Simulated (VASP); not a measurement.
# Ru in VASP: single point with PBEsol

Aim: the single point of Ru with PBEsol.

Everything below comes from runs of VASP 6.6.1. Logs are shortened: lines on timing, memory, paths and dates and some standing lists are left out, and cuts for length are marked.

### 1 The cell of the first run

The cell holds a slab with vacuum, 4 atoms: a = 2.690 Å, b = 2.690 Å, c = 27.673 Å, α = 90.00°, β = 90.00°, γ = 120.00°.

### 2 Single point, PBEsol

Contents of INCAR:

```
SYSTEM = Ru
ALGO = Normal ; DIPOL = 0.5 0.5 0.330
EDIFF = 1E-6 ; ENCUT = 400
GGA = PS ; GGA_COMPAT = .False.
IDIPOL = 3 ; ISIF = 2
ISMEAR = 1 ; LASPH = .True.
LCHARG = .False. ; LDIPOL = .True.
LREAL = .False. ; LWAVE = .False.
NBANDS = 36 ; NELM = 120
NELMDL = -8 ; PREC = Accurate
SIGMA = 0.1
```

Contents of KPOINTS:

```
k-points
0
Gamma
  15 15 1
  0 0 0
```

Contents of POSCAR:

```
Ru
1.0
    2.6902190664      0.0000000000      0.0000000000
   -1.3451095332      2.3297980532      0.0000000000
    0.0000000000      0.0000000000     27.6730159432
Ru
4
Direct
    0.3333333333      0.6666666667      0.2168177120
    0.6666666667      0.3333333333      0.2915510842
    0.3333333333      0.6666666667      0.3677313293
    0.6666666667      0.3333333333      0.4437023390
```

Potentials or basis: VASP PAW PBE potentials, release 64 (Ru_pv).

Run with:

```sh
> cat potpaw_PBE.64/Ru_pv/POTCAR > POTCAR
> mpirun -np 1 vasp_std > vasp.out
```

OUTCAR:

```text
SYSTEM = Ru
   EDIFF = 1E-6
   ENCUT = 400
   GGA = PS
   ISIF = 2
   ISMEAR = 1
   LASPH = .True.
   LREAL = .False.
   NELM = 120
   NELMDL = -8
   PREC = Accurate

 ion  position               nearest neighbor table
   1  0.333  0.667  0.217-   2 2.59   2 2.59   2 2.59
   2  0.667  0.333  0.292-   1 2.59   1 2.59   1 2.59   3 2.62   3 2.62   3 2.62
   3  0.333  0.667  0.368-   4 2.61   4 2.61   4 2.61   2 2.62   2 2.62   2 2.62
   4  0.667  0.333  0.444-   3 2.61   3 2.61   3 2.61

  LATTYP: Found a hexagonal cell.
 ALAT       =     2.6902190664
 C/A-ratio  =    10.2865288143

  Lattice vectors:

 A1 = (   2.6902190664,   0.0000000000,   0.0000000000)
 A2 = (  -1.3451095332,   2.3297980532,   0.0000000000)
 A3 = (   0.0000000000,   0.0000000000,  27.6730159432)

Analysis of symmetry for initial positions (statically):
=====================================================================
 Subroutine PRICEL returns:
 Original cell was already a primitive cell.

 Routine SETGRP: Setting up the symmetry group for a
 hexagonal supercell.

 Subroutine GETGRP returns: Found  6 space group operations
 (whereof  6 operations were pure point group operations)
 out of a pool of 24 trial point group operations.

The static configuration has the point symmetry C_3v.

Analysis of symmetry for dynamics (positions and initial velocities):
=====================================================================
 Subroutine PRICEL returns:
 Original cell was already a primitive cell.

 Routine SETGRP: Setting up the symmetry group for a
 hexagonal supercell.

 Subroutine GETGRP returns: Found  6 space group operations
 (whereof  6 operations were pure point group operations)
 out of a pool of 24 trial point group operations.

The dynamic configuration has the point symmetry C_3v.

 Subroutine INISYM returns: Found  6 space group operations
 (whereof  6 operations are pure point group operations),
 and found     1 'primitive' translations

----------------------------------------------------------------------------------------

                                     Primitive cell

  volume of cell :     173.4453

  direct lattice vectors                    reciprocal lattice vectors
     2.690219066  0.000000000  0.000000000     0.371716940  0.214610876  0.000000000
    -1.345109533  2.329798053  0.000000000     0.000000000  0.429221751  0.000000000
     0.000000000  0.000000000 27.673015943     0.000000000  0.000000000  0.036136285

  length of vectors
     2.690219066  2.690219066 27.673015943     0.429221751  0.429221751  0.036136285

  position of ions in fractional coordinates (direct lattice)
     0.333333333  0.666666667  0.216817712
     0.666666667  0.333333333  0.291551084
     0.333333333  0.666666667  0.367731329
     0.666666667  0.333333333  0.443702339

  ion indices of the primitive-cell ions
   primitive index   ion index
                 1           1
                 2           2
                 3           3
                 4           4

----------------------------------------------------------------------------------------

 KPOINTS: k-points

Automatic generation of k-mesh.
 Grid dimensions read from file:
 generate k-points for:   15   15    1

 Generating k-lattice:

  Cartesian coordinates                     Fractional coordinates (reciprocal lattice)
     0.024781129  0.014307392  0.000000000     0.066666667  0.000000000  0.000000000
     0.000000000  0.028614783  0.000000000     0.000000000  0.066666667  0.000000000
     0.000000000  0.000000000  0.036136285     0.000000000  0.000000000  1.000000000

  Length of vectors
     0.028614783  0.028614783  0.036136285

  Shift w.r.t. Gamma in fractional coordinates (k-lattice)
     0.000000000  0.000000000  0.000000000

 Subroutine IBZKPT returns following result:
 ===========================================

 Found     27 irreducible k-points:

 Following reciprocal coordinates:
            Coordinates               Weight
  0.000000  0.000000  0.000000      1.000000
  0.066667 -0.000000  0.000000      6.000000
  0.133333 -0.000000  0.000000      6.000000
  0.200000  0.000000  0.000000      6.000000
  0.266667 -0.000000  0.000000      6.000000
  0.333333 -0.000000  0.000000      6.000000
[... 16 lines left out ...]
  0.333333  0.200000  0.000000     12.000000
  0.400000  0.200000  0.000000      6.000000
 [... further k-points ...]
   k-points           NKPTS =     27   k-points in BZ     NKDIM =     27   number of bands    NBANDS=     36
   number of dos      NEDOS =    301   number of ions     NIONS =      4
   total plane-waves  NPLWV =  62208
   dimension x,y,z NGX =    18 NGY =   18 NGZ =  192
   dimension x,y,z NGXF=    36 NGYF=   36 NGZF=  384
   ions per type =               4
   NGX,Y,Z   is equivalent  to a cutoff of  11.12, 11.12, 11.53 a.u.
   NGXF,Y,Z  is equivalent  to a cutoff of  22.25, 22.25, 23.07 a.u.
 SYSTEM =  Ru
   PREC   = accura    normal or accurate (medium, high low for compatibility)
   ISTART =      0    job   : 0-new  1-cont  2-samecut
   ICHARG =      2    charge: 1-file 2-atom 10-const
   ISPIN  =      1    spin polarized calculation?
   LNONCOLLINEAR =      F non collinear calculations
   LSORBIT =      F    spin-orbit coupling
   LASPH  =      T    aspherical Exc in radial PAW
   ENCUT  =  400.0 eV  29.40 Ry    5.42 a.u.   4.39  4.39 45.13*2*pi/ulx,y,z
   NELM   =    120;   NELMIN=  2; NELMDL= -8     # of ELM steps
   EDIFF  = 0.1E-05   stopping-criterion for ELM
   LREAL  =      F    real-space projection
   EDIFFG = 0.1E-04   stopping-criterion for IOM
   NSW    =      0    number of steps for IOM
   IBRION =     -1    ionic relax: 0-MD 1-quasi-New 2-CG
   NFREE  =      0    steps in history (QN), initial steepest desc. (CG)
   ISIF   =      2    stress and relaxation
   ISYM   =      2    0-nonsym 1-usesym 2-fastsym
   POTIM  = 0.5000    time-step for ionic-motion
   TEBEG  =    0.0;   TEEND  =   0.0 temperature during run
   PSTRESS=    0.0 pullay stress
   NELECT =      56.0000    total number of electrons
   NUPDOWN=      -1.0000    fix difference up-down
   EMIN   =  10.00;   EMAX   =-10.00  energy-range for DOS
   EFERMI =   0.00;   METHOD = LEGACY
   ISMEAR =     1;   SIGMA  =   0.10  broadening in eV -4-tet -1-fermi 0-gaus
   EFERMI_NEDOS =   21; number of points for ismear=-14 and -15
   IALGO  =     38    algorithm
   IMIX   =      4    mixing-type and parameters
     AMIX     =   0.40;   BMIX     =  1.00
     AMIX_MAG =   1.60;   BMIX_MAG =  1.00
  volume/ion in A,a.u.               =      43.36       292.62
  Fermi-wavevector in a.u.,A,eV,Ry     =   1.123096  2.122343 17.161621  1.261344
  Thomas-Fermi vector in A             =   2.259760
   LORBIT       =      0    0 simple, 1 ext, 2 COOP (PROOUT), +10 PAW based schemes
   GGA     = PS    functional components
   LHFCALC =     F    Hartree Fock is set to
   AEXX    =    0.0000 exact exchange contribution
   IVDW    =     0    specifies the selected vdW correction
   LEPSILON=     F    determine dielectric tensor
   LRPA    =     F    only Hartree local field effects (RPA)
 non-spin polarized calculation
 Methfessel and Paxton  Order N= 1 SIGMA  =   0.10
  energy-cutoff  :      400.00
  volume of cell :      173.45
 maximum number of plane-waves:      3241
 NGX is ok and might be reduce to    18

 dipolmoment           0.000000      0.000000     -0.001220 electrons x Angstroem

 number of electron      56.0000005 magnetization

 dipolmoment           0.000000      0.000000      0.000942 electrons x Angstroem

 Free energy of the ion-electron system (eV)
  ---------------------------------------------------
  ext. energy  EPLUGINS =         0.00000000
  ---------------------------------------------------
  free energy    TOTEN  =       -38.26938515 eV

  energy without entropy =      -38.26416601  energy(sigma->0) =      -38.26764543

 E-fermi :   0.4823     XC(G=0):  -5.1728

 val. band max:        0.4811915601   @ k =   0.1333   0.1333   0.0000
 cond. band min:       0.4985331296   @ k =   0.4000  -0.0000   0.0000
 fundamental gap:      0.0173415695
 Fermi energy:         0.4823426306

 k-point     1 :       0.0000    0.0000    0.0000
  band No.  band energies     occupation
      1     -43.2027      2.00000
      2     -42.7123      2.00000
      3     -42.3275      2.00000
      4     -42.3275      2.00000
      5     -42.2250      2.00000
      6     -42.2250      2.00000
[... 28 lines left out ...]
     35       1.6708     -0.00000
     36       1.7120     -0.00000

 k-point     2 :       0.0667   -0.0000    0.0000
  band No.  band energies     occupation
      1     -43.1902      2.00000
      2     -42.7148      2.00000
      3     -42.3551      2.00000
      4     -42.3377      2.00000
      5     -42.2832      2.00000
      6     -42.2319      2.00000
[... 28 lines left out ...]
     35       1.7596     -0.00000
     36       2.0064     -0.00000

 k-point     3 :       0.1333   -0.0000    0.0000
  band No.  band energies     occupation
      1     -43.1552      2.00000
      2     -42.7315      2.00000
      3     -42.4320      2.00000
      4     -42.3924      2.00000
      5     -42.3667      2.00000
      6     -42.2520      2.00000
[... 28 lines left out ...]
     35       1.8713     -0.00000
     36       2.8404      0.00000

 k-point     4 :       0.2000    0.0000    0.0000
  band No.  band energies     occupation
      1     -43.1047      2.00000
      2     -42.7892      2.00000
      3     -42.5617      2.00000
      4     -42.4821      2.00000
      5     -42.4084      2.00000
      6     -42.2819      2.00000
[... 28 lines left out ...]
     35       1.9939     -0.00000
     36       3.7236      0.00000

 k-point     5 :       0.2667   -0.0000    0.0000
  band No.  band energies     occupation
      1     -43.0555      2.00000
      2     -42.9010      2.00000
      3     -42.7063      2.00000
      4     -42.5413      2.00000
      5     -42.4553      2.00000
      6     -42.3168      2.00000
[... 655 lines left out ...]
 k-point    22 :       0.2667    0.2000    0.0000
  band No.  band energies     occupation
      1     -43.0565      2.00000
      2     -43.0301      2.00000
      3     -42.8327      2.00000
      4     -42.6423      2.00000
      5     -42.6024      2.00000
      6     -42.5441      2.00000
[... 28 lines left out ...]
     35       5.1130      0.00000
     36       7.0061      0.00000

 k-point    23 :       0.3333    0.2000    0.0000
  band No.  band energies     occupation
      1     -43.1007      2.00000
      2     -43.0553      2.00000
      3     -42.8205      2.00000
      4     -42.7050      2.00000
      5     -42.6232      2.00000
      6     -42.5864      2.00000
[... 28 lines left out ...]
     35       6.5356      0.00000
     36       7.7817      0.00000

 k-point    24 :       0.4000    0.2000    0.0000
  band No.  band energies     occupation
      1     -43.1180      2.00000
      2     -43.0633      2.00000
      3     -42.8099      2.00000
      4     -42.7342      2.00000
      5     -42.6293      2.00000
      6     -42.6020      2.00000
[... 28 lines left out ...]
     35       7.2532      0.00000
     36       7.3623      0.00000

 [... further k-points ...]

------------------------ aborting loop because EDIFF is reached ----------------------------------------

 vacuum level on the upper side and lower side of the slab       (xc-potential included)        -0.139        -0.165

  FORCE on cell =-STRESS in cart. coord.  units (eV):
  Direction    XX          YY          ZZ          XY          YZ          ZX
  --------------------------------------------------------------------------------------
  -------------------------------------------------------------------------------------
  Total       -3.7716981     -3.7716981     -1.0976643      0.0000000      0.0000000      0.0000000
  in kB      -34.8405569    -34.8405569    -10.1395272      0.0000000      0.0000000      0.0000000
  external PRESSURE =     -26.6068804 kB  Pullay stress =       0.0000000 kB

 VOLUME and BASIS-vectors are now :
 -----------------------------------------------------------------------------
  energy-cutoff  :      400.00
  volume of cell :      173.45
      direct lattice vectors                 reciprocal lattice vectors
     2.690219066  0.000000000  0.000000000     0.371716940  0.214610876  0.000000000
    -1.345109533  2.329798053  0.000000000     0.000000000  0.429221751  0.000000000
     0.000000000  0.000000000 27.673015943     0.000000000  0.000000000  0.036136285

 POSITION                                       TOTAL-FORCE (eV/Angst)
 -----------------------------------------------------------------------------------
     -0.00000      1.55320      6.00000         0.000000      0.000000      0.097254
      1.34511      0.77660      8.06810        -0.000000      0.000000     -0.245889
     -0.00000      1.55320     10.17623        -0.000000     -0.000000      0.567370
      1.34511      0.77660     12.27858         0.000000      0.000000     -0.418735
 -----------------------------------------------------------------------------------
    total drift:                                0.000000      0.000000     -0.000914

  FREE ENERGIE OF THE ION-ELECTRON SYSTEM (eV)
  ---------------------------------------------------
  free  energy   TOTEN  =       -38.2693851493 eV

  energy  without entropy=      -38.2641660055  energy(sigma->0) =      -38.26764543

 vacuum level on the upper side and lower side of the slab         5.509         5.481
```

Wall time 7.8 min (1 thread of Intel Xeon 8481C, shared host); peak memory 0.27 GiB.

Results:

| Quantity | Value |
| --- | --- |
| Free energy | -38.2694 eV |
| Largest force | 0.567 eV/Å |
| Band gap on the k mesh | zero (bands 28 and 29 overlap by 2.43 eV) |

Forces on the atoms (eV/Å):
```
Ru   0.000  0.000  0.097
Ru   0.000  0.000 -0.246
Ru   0.000  0.000  0.567
Ru   0.000  0.000 -0.419
```

Caveat: the PAW data sets were made with another functional, which shifts forces and pressure a little.
